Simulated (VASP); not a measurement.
The system is CsSnI3.

```
Cs Sn I
1.0
     6.24149    0.07802    0.00000
     0.07802    6.24149    0.00000
     0.00000    0.00000    6.24149
Cs Sn I
1 1 3
Direct
  0.00000 0.00000 0.00000
  0.50000 0.50000 0.50000
  0.50000 0.50000 0.00000
  0.50000 0.00000 0.50000
  0.00000 0.50000 0.50000
```

This cell differs from its parent crystal: shear xy strain +2.5%.

Base run:

```yaml
Program: VASP 6.6.1
Functional: PBE
Potentials_or_basis: VASP PAW PBE potentials, release 64 (Cs_sv, Sn_d, I)
Cutoff: 520 eV
k_mesh: 4 × 4 × 4
Occupations: fermi-dirac, width 0.02 eV
Spin: no spin polarisation
```

Its results: band gap on the k mesh 0.35 eV; pressure 0.5 GPa.

Problem. The run is repeated on the same cell with these changes: functional from PBE to r2SCAN; occupations from fermi-dirac, width 0.02 eV to gaussian, width 0.01 eV. What comes out?

Solution. Band gap on the k mesh 0.48 eV; pressure 0.0 GPa.

Caveats: semilocal functionals underestimate gaps, and a narrow one can read as zero; spin-orbit coupling is left out, which moves the levels of the heavy elements; the PAW data sets were made with another functional, which shifts forces and pressure a little (at least some runs).

A k mesh can miss the band edges.

Wall time of the runs with 5 atoms in the input: PBE single point, 2.5 min on one MPI rank of Intel Xeon Platinum 8259CL (Skylake/Cascade Lake); r2SCAN single point, 6.6 min on one MPI rank of AMD EPYC 9R45 (Zen 5). Launch command: `mpirun -np 1 vasp_std > vasp.out`. Each time covers all that its run computed. The hosts were shared with other jobs.
